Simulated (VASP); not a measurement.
The system is Ni.

```
Ni
1.0
     0.00000    2.45346    2.45346
     2.45346    0.00000    2.45346
     2.45346    2.45346    0.00000
Ni
2
Direct
  0.12500 0.12500 0.12500
  0.87500 0.87500 0.87500
```

```yaml
Program: VASP 6.6.1
Task: relaxation of cell and atoms
Functional: RPBE
Potentials_or_basis: VASP PAW PBE potentials, release 64 (Ni)
Cutoff: 600 eV
k_mesh: 11 × 11 × 11
Occupations: fermi-dirac, width 0.1 eV
Spin: no spin polarisation
```

At the start: pressure 17.1 GPa; volume 14.77 Å³/atom.

Task: Where does the relaxation end?

Result: Over 5 steps the energy falls by 112.4 meV/atom and the volume is 17.21 Å³/atom (+16.5 %); space group Fd-3m (No. 227, to 0.05 Å).

The path:
```
step  energy change (eV)  largest force (eV/Å)  pressure (GPa)  volume (Å³)
   1              0.0000                0.0000           17.09        29.54
   2             -0.1898                0.0000           -4.41        36.80
   3             -0.2248                0.0000            0.11        34.38
   4             -0.2248                0.0000           -0.14        34.48
   5             -0.2248                0.0000            0.02        34.41
```

Final structure:
```
Ni
1.0
     0.00000    2.58165    2.58165
     2.58165    0.00000    2.58165
     2.58165    2.58165    0.00000
Ni
2
Direct
  0.12500 0.12500 0.12500
  0.87500 0.87500 0.87500
```

Caveat: the volume moved by over 15 % at a fixed basis, so the end points are rough; the PAW data sets were made with another functional, which shifts forces and pressure a little; the run has no spin polarisation.

Time and hardware: the RPBE cell relaxation behind this (2 atoms in its input) needed 81 s of wall time on one MPI rank of Intel Xeon 6975P-C. The command was `mpirun -np 1 vasp_std > vasp.out`. The host was shared with other jobs, which can slow a run.
